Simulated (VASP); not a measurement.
# TiAl (Pm-3m) in VASP: single point with PBEsol

Aim: the single point of TiAl with PBEsol.

Everything below comes from runs of VASP 6.6.1. Logs are shortened: lines on timing, memory, paths and dates and some standing lists are left out, and cuts for length are marked.

## (1) The cell of the first run

The structure is cubic, space group Pm-3m (No. 221). The conventional cell has a = 3.156 Å, b = 3.156 Å, c = 3.156 Å, α = 90.00°, β = 90.00°, γ = 90.00°. Ti (site symmetry m-3m) has 8 Al at 2.73 Å and 6 Ti at 3.16 Å within 3.6 Å. Al (site symmetry m-3m) has 8 Ti at 2.73 Å and 6 Al at 3.16 Å within 3.6 Å.

## (2) Single point, PBEsol

INCAR

```
ALGO     = Normal         # electronic algorithm
EDIFF    = 1E-6           # SCF threshold, eV
ENCUT    = 550            # plane-wave cutoff, eV
GGA      = PS             # functional
GGA_COMPAT= F            
ISIF     = 2              # what is computed and relaxed
ISMEAR   = 0              # smearing method
KPAR     = 8            
LASPH    = T              # aspherical terms in the spheres
LCHARG   = F              # write CHGCAR
LREAL    = F              # projectors in reciprocal space
LWAVE    = F              # write WAVECAR
NBANDS   = 23             # bands
NELM     = 120            # most SCF steps
PREC     = Accurate       # precision mode
SIGMA    = 0.15           # smearing width, eV
```

KPOINTS

```
k-points
0
Gamma
  20 14 14
```

POSCAR

```
TiAl
1.0
   -3.1564740774      0.0000000000      0.0000000000
    0.0000000000      3.1564740774      3.1564740774
    0.0000000000      3.1564740774     -3.1564740774
Ti Al
2 2
Direct
    1.0000000000      0.0000000000      0.0000000000
    1.0000000000      0.5000000000      0.5000000000
    0.5000000000      0.5000000000      0.0000000000
    0.5000000000      0.0000000000      0.5000000000
```

Potentials or basis: VASP PAW PBE potentials, release 64 (Ti_sv, Al).

Started as:

```bash
> cat potpaw_PBE.64/Ti_sv/POTCAR potpaw_PBE.64/Al/POTCAR > POTCAR
> mpirun -np 8 vasp_std > vasp.out
```

OUTCAR:

```text
EDIFF = 1E-6
   ENCUT = 550
   GGA = PS
   ISIF = 2
   ISMEAR = 0
   LASPH = T
   LREAL = F
   NELM = 120
   PREC = Accurate

 ion  position               nearest neighbor table
   1  0.000  0.000  0.000-   3 2.73   4 2.73   4 2.73   3 2.73   3 2.73   4 2.73   4 2.73   3 2.73

   2  0.000  0.500  0.500-   3 2.73   4 2.73   3 2.73   4 2.73   3 2.73   4 2.73   3 2.73   4 2.73

   3  0.500  0.500  0.000-   1 2.73   2 2.73   2 2.73   1 2.73   1 2.73   2 2.73   2 2.73   1 2.73
                             4 3.16   4 3.16   4 3.16   4 3.16
   4  0.500  0.000  0.500-   1 2.73   2 2.73   1 2.73   2 2.73   1 2.73   2 2.73   1 2.73   2 2.73
                             3 3.16   3 3.16   3 3.16   3 3.16

  LATTYP: Found a simple tetragonal cell.
 ALAT       =     4.4639284495
 C/A-ratio  =     0.7071067812

  Lattice vectors:

 A1 = (   0.0000000000,   3.1564740774,   3.1564740774)
 A2 = (   0.0000000000,   3.1564740774,  -3.1564740774)
 A3 = (  -3.1564740774,   0.0000000000,   0.0000000000)

Analysis of symmetry for initial positions (statically):
=====================================================================
 Subroutine PRICEL returns following result:

  LATTYP: Found a simple cubic cell.
 ALAT       =     3.1564740774

  Lattice vectors:

 A1 = (  -3.1564740774,   0.0000000000,   0.0000000000)
 A2 = (   0.0000000000,   0.0000000000,   3.1564740774)
 A3 = (   0.0000000000,   3.1564740774,   0.0000000000)

   2 primitive cells build up your supercell.

 Routine SETGRP: Setting up the symmetry group for a
 simple tetragonal supercell.

 Subroutine GETGRP returns: Found 16 space group operations
 (whereof 16 operations were pure point group operations)
 out of a pool of 16 trial point group operations.

The static configuration has the point symmetry D_4h.

Analysis of symmetry for dynamics (positions and initial velocities):
=====================================================================
 Subroutine PRICEL returns following result:

  LATTYP: Found a simple cubic cell.
 ALAT       =     3.1564740774

  Lattice vectors:

 A1 = (  -3.1564740774,   0.0000000000,   0.0000000000)
 A2 = (   0.0000000000,   0.0000000000,   3.1564740774)
 A3 = (   0.0000000000,   3.1564740774,   0.0000000000)

[... 103 lines left out ...]
   ISPIN  =      1    spin polarized calculation?
   LNONCOLLINEAR =      F non collinear calculations
   LSORBIT =      F    spin-orbit coupling
   LASPH  =      T    aspherical Exc in radial PAW
   ENCUT  =  550.0 eV  40.42 Ry    6.36 a.u.   6.04  8.54  8.54*2*pi/ulx,y,z
   NELM   =    120;   NELMIN=  2; NELMDL= -5     # of ELM steps
   EDIFF  = 0.1E-05   stopping-criterion for ELM
   LREAL  =      F    real-space projection
   EDIFFG = 0.1E-04   stopping-criterion for IOM
   NSW    =      0    number of steps for IOM
   IBRION =     -1    ionic relax: 0-MD 1-quasi-New 2-CG
   NFREE  =      0    steps in history (QN), initial steepest desc. (CG)
   ISIF   =      2    stress and relaxation
   ISYM   =      2    0-nonsym 1-usesym 2-fastsym
   POTIM  = 0.5000    time-step for ionic-motion
   TEBEG  =    0.0;   TEEND  =   0.0 temperature during run
   PSTRESS=    0.0 pullay stress
   NELECT =      30.0000    total number of electrons
   NUPDOWN=      -1.0000    fix difference up-down
   EMIN   =  10.00;   EMAX   =-10.00  energy-range for DOS
   EFERMI =   0.00;   METHOD = LEGACY
   ISMEAR =     0;   SIGMA  =   0.15  broadening in eV -4-tet -1-fermi 0-gaus
   EFERMI_NEDOS =   21; number of points for ismear=-14 and -15
   IALGO  =     38    algorithm
   IMIX   =      4    mixing-type and parameters
     AMIX     =   0.40;   BMIX     =  1.00
     AMIX_MAG =   1.60;   BMIX_MAG =  1.00
  volume/ion in A,a.u.               =      15.72       106.11
  Fermi-wavevector in a.u.,A,eV,Ry     =   1.279096  2.417140 22.260297  1.636086
  Thomas-Fermi vector in A             =   2.411601
   LORBIT       =      0    0 simple, 1 ext, 2 COOP (PROOUT), +10 PAW based schemes
   GGA     = PS    functional components
   LHFCALC =     F    Hartree Fock is set to
   AEXX    =    0.0000 exact exchange contribution
   IVDW    =     0    specifies the selected vdW correction
   LEPSILON=     F    determine dielectric tensor
   LRPA    =     F    only Hartree local field effects (RPA)
 non-spin polarized calculation
 Gauss-broadening in eV      SIGMA  =   0.15
  energy-cutoff  :      550.00
  volume of cell :       62.90
 maximum number of plane-waves:      1872
   NGX = 13   NGY = 17   NGZ = 17

 number of electron      29.9999984 magnetization

 Free energy of the ion-electron system (eV)
  ---------------------------------------------------
  ext. energy  EPLUGINS =         0.00000000
  ---------------------------------------------------
  free energy    TOTEN  =       -25.96216113 eV

  energy without entropy =      -25.90819392  energy(sigma->0) =      -25.93517752

 E-fermi :   8.9040     XC(G=0): -11.2827

 val. band max:        8.9039207283   @ k =   0.1000   0.4286   0.4286
 cond. band min:       8.9043823656   @ k =   0.3500   0.4286   0.0714
 fundamental gap:      0.0004616373
 Fermi energy:         8.9039789734

 k-point     1 :       0.0000    0.0000    0.0000
  band No.  band energies     occupation
      1     -47.7157      2.00000
      2     -47.6828      2.00000
      3     -24.1771      2.00000
      4     -24.1771      2.00000
      5     -24.0163      2.00000
      6     -24.0163      2.00000
[... 613 lines left out ...]
     22      13.3058      0.00000
     23      13.4150      0.00000

 [... further k-points ...]

------------------------ aborting loop because EDIFF is reached ----------------------------------------

  FORCE on cell =-STRESS in cart. coord.  units (eV):
  Direction    XX          YY          ZZ          XY          YZ          ZX
  --------------------------------------------------------------------------------------
  -------------------------------------------------------------------------------------
  Total        0.0260679      0.0224206      0.0224206     -0.0000000      0.0000000     -0.0000000
  in kB        0.6640182      0.5711129      0.5711129     -0.0000000      0.0000000     -0.0000000
  external PRESSURE =       0.6020813 kB  Pullay stress =       0.0000000 kB

 VOLUME and BASIS-vectors are now :
 -----------------------------------------------------------------------------
  energy-cutoff  :      550.00
  volume of cell :       62.90
      direct lattice vectors                 reciprocal lattice vectors
    -3.156474077  0.000000000  0.000000000    -0.316809191  0.000000000  0.000000000
     0.000000000  3.156474077  3.156474077     0.000000000  0.158404596  0.158404596
     0.000000000  3.156474077 -3.156474077     0.000000000  0.158404596 -0.158404596

 POSITION                                       TOTAL-FORCE (eV/Angst)
 -----------------------------------------------------------------------------------
      0.00000      0.00000      0.00000        -0.000000      0.000000     -0.000000
      0.00000      3.15647      0.00000        -0.000000     -0.000000      0.000000
     -1.57824      1.57824      1.57824         0.000000     -0.000000      0.000000
     -1.57824      1.57824     -1.57824         0.000000      0.000000     -0.000000
 -----------------------------------------------------------------------------------
    total drift:                               -0.000000      0.000000     -0.000000

  FREE ENERGIE OF THE ION-ELECTRON SYSTEM (eV)
  ---------------------------------------------------
  free  energy   TOTEN  =       -25.9621611271 eV

  energy  without entropy=      -25.9081939170  energy(sigma->0) =      -25.93517752
```

stdout:

```text
POSCAR found type information on POSCAR TiAl
 POSCAR found :  2 types and       4 ions
 scaLAPACK will be used
 -----------------------------------------------------------------------------
|                                                                             |
|           W    W    AA    RRRRR   N    N  II  N    N   GGGG   !!!           |
[... 21 lines left out ...]
|                                                                             |
 -----------------------------------------------------------------------------

 LDA part: xc-table for (Slater+PW92), standard interpolation
 POSCAR, INCAR and KPOINTS ok, starting setup
 FFT: planning ... GRIDC
 FFT: planning ... GRID_SOFT
 FFT: planning ... GRID
 WAVECAR not read
 entering main loop
```

Run time: 88 s. Hardware: 8 MPI ranks of Intel Xeon Platinum 8375C at 2.90GHz (Ice Lake), shared host; peak memory 0.6 GiB.

What came out:

```
Free energy            : -25.9622 eV
Pressure               : 0.1 GPa
Band gap on the k mesh : zero (bands 15 and 16 overlap by 1.92 eV)
```

Levels at points of the mesh, in eV from the Fermi level:
| k point | band 11 | band 12 | band 13 | band 14 | band 15 | band 16 | band 17 | band 18 | band 19 | band 20 |
| --- | --- | --- | --- | --- | --- | --- | --- | --- | --- | --- |
| (0.00, 0.00, 0.00) | -2.09 | -2.09 | -1.50 | -1.49 | -1.49 | 0.70 | 0.70 | 1.84 | 1.84 | 1.84 |
| (0.50, 0.00, 0.00) | -3.16 | -3.16 | -3.16 | -0.57 | 0.14 | 0.14 | 0.78 | 2.05 | 2.90 | 2.90 |
| (0.00, 0.50, 0.00) | -1.99 | -1.99 | -1.80 | -1.80 | 0.09 | 0.09 | 0.84 | 0.84 | 1.25 | 1.25 |
| (0.50, 0.50, 0.00) | -3.51 | -3.51 | -1.86 | -1.86 | 0.24 | 0.24 | 0.50 | 0.50 | 1.13 | 1.13 |
| (0.00, 0.50, 0.50) | -5.25 | -5.25 | -0.57 | -0.57 | 0.14 | 0.14 | 0.14 | 0.14 | 2.05 | 2.05 |
| (0.50, 0.50, 0.50) | -2.09 | -2.09 | -2.09 | -2.09 | -1.50 | -1.50 | 0.70 | 0.70 | 0.70 | 0.70 |

Caveat: the PAW data sets were made with another functional, which shifts forces and pressure a little.
